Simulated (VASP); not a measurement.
Wanted: the native input for a VASP 6.6.1 run.

```
Task                               : single point
Functional                         : HSE06
Potentials or basis                : VASP PAW PBE potentials, release 64 (P, Bi_d)
Cutoff                             : 400 eV
k mesh                             : 4 × 4 × 1
Occupations                        : fermi-dirac, width 0.02 eV
Spin                               : no spin polarisation
Dipole correction                  : yes
Grid for exact exchange (PRECFOCK) : Normal
Further INCAR settings             : ALGO = Normal; EDIFF = 1e-06; NBANDS = 28
Share of exact exchange            : 0.25
Screening parameter                : 0.2079 1/Å
```

BiP, a slab with vacuum:

```
P Bi
1.0
     4.41704    0.00000    0.00000
     0.00000    3.99888    0.00000
     0.00000    0.00000   29.75417
P Bi
2 2
Cartesian
  0.1021 0.0000 10.5842
  4.3149 0.0000 8.4158
  1.8623 1.9994 10.9929
  2.5548 1.9994 8.0071
```

This cell differs from its parent crystal: uniaxial x strain -3.0%.

The input as run:

POSCAR

```
BiP
1.0
    4.4170372948      0.0000000000      0.0000000000
    0.0000000000      3.9988837815      0.0000000000
    0.0000000000      0.0000000000     29.7541670231
P Bi
2 2
Direct
    0.0231161908      0.0000000000      0.3557220423
    0.9768838092      0.0000000000      0.2828439773
    0.4216091413      0.5000000000      0.3694560693
    0.5783908587      0.5000000000      0.2691099503
```

INCAR.step1

```
PREC = Accurate
ENCUT = 400
EDIFF = 1E-5
ISMEAR = -1
SIGMA = 0.02
LREAL = False
LASPH = True
NELM = 120
ALGO = Normal
ISIF = 2
LWAVE = True
LCHARG = False
LDIPOL = True
IDIPOL = 3
DIPOL = 0.5 0.5 0.319
GGA = PE
NBANDS = 28
GGA_COMPAT = False
NELMDL = -8
```

INCAR.step2

```
PREC = Accurate
ENCUT = 400
EDIFF = 1E-6
ISMEAR = -1
SIGMA = 0.02
LREAL = False
LASPH = True
NELM = 120
ALGO = Normal
ISIF = 2
LWAVE = False
LCHARG = False
LDIPOL = True
IDIPOL = 3
DIPOL = 0.5 0.5 0.319
GGA = PE
LHFCALC = True
HFSCREEN = 0.2079
PRECFOCK = Normal
ISTART = 1
NBANDS = 28
GGA_COMPAT = False
```

KPOINTS

```
regular mesh
0
Gamma
  4 4 1
```

Potentials or basis: VASP PAW PBE potentials, release 64 (P, Bi_d).

The run is started by

```console
$ cat potpaw_PBE.64/P/POTCAR potpaw_PBE.64/Bi_d/POTCAR > POTCAR
$ cp INCAR.step1 INCAR
$ mpirun -np 1 vasp_std > vasp.out
$ cp INCAR.step2 INCAR
$ mpirun -np 1 vasp_std > vasp.out
```

It gave:

```json
{
  "Largest force": "0.367 eV/Å",
  "Band gap on the k mesh": "0.50 eV (least direct gap 0.66 eV)"
}
```

Caveat: the cell differs from its parent crystal (uniaxial x strain -3.0%); the PAW data sets were made with another functional, which shifts forces and pressure a little; spin-orbit coupling is left out, which moves the levels of the heavy elements.

It took 41 min on 1 thread of Intel Xeon 8259CL (shared host), peak memory 0.64 GiB.
